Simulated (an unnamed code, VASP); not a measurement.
One calculation of InSe, two programs

```xyz
4
Lattice="5.9407 -2.0949 0.0000 5.9407 2.0949 0.0000 -1.7570 0.0000 4.8649" Properties=species:S:1:pos:R:3 pbc="T T T"
In   10.4707    0.0000    0.2279
In   -0.3464    0.0000    4.6370
Se    6.6773    0.0000    3.2544
Se    3.4470    0.0000    1.6105
```

Change from the starting cell: volume scaled by 1.06.

Alike in both runs: task single point; functional PBE; k mesh 7 × 7 × 6; occupations fermi-dirac, width 0.05 eV; no spin polarisation.

```csv
,VASP,unnamed code
version,VASP 6.6.1,unnamed code
potentials or method,"VASP PAW PBE potentials, release 64 (In_d, Se), cutoff 520 eV","all-electron LAPW, scalar-relativistic"
```

VASP gave:

```
gap on the k mesh at the Fermi level (eV)                     : 1.03
least direct gap on the mesh (eV)                             : 1.05
pressure (GPa)                                                : -1.2
traceless stress, the component that is largest in VASP (GPa) : 0.43
rms of the force components (eV/Å)                            : 0.098
```

Question: What did the unnamed code give for the same quantities?

Answer: gap on the k mesh at the Fermi level (eV): 1.04; least direct gap on the mesh (eV): 1.06; pressure (GPa): -1.2; traceless stress, the component that is largest in VASP (GPa): 0.43; rms of the force components (eV/Å): 0.103.

Atom by atom the forces differ by 0.006 eV/Å (rms over components). The unnamed code ran all-electron here, and VASP with PAW potentials.

Cost of the runs:

- unnamed code: 26 s of wall time on 2 threads of an Intel Xeon 6975P-C (Granite Rapids), started by `dft run input.yaml --threads 2 --pin off --max-ram 6144MiB --backend cpu --events-out ev --progress --plain --runs-dir out`.

Each time is that of a single run on a host shared with other jobs, which can slow it. A run may also have computed things that aren't shown. The unnamed code was a development build. These times show the scale of the cost.
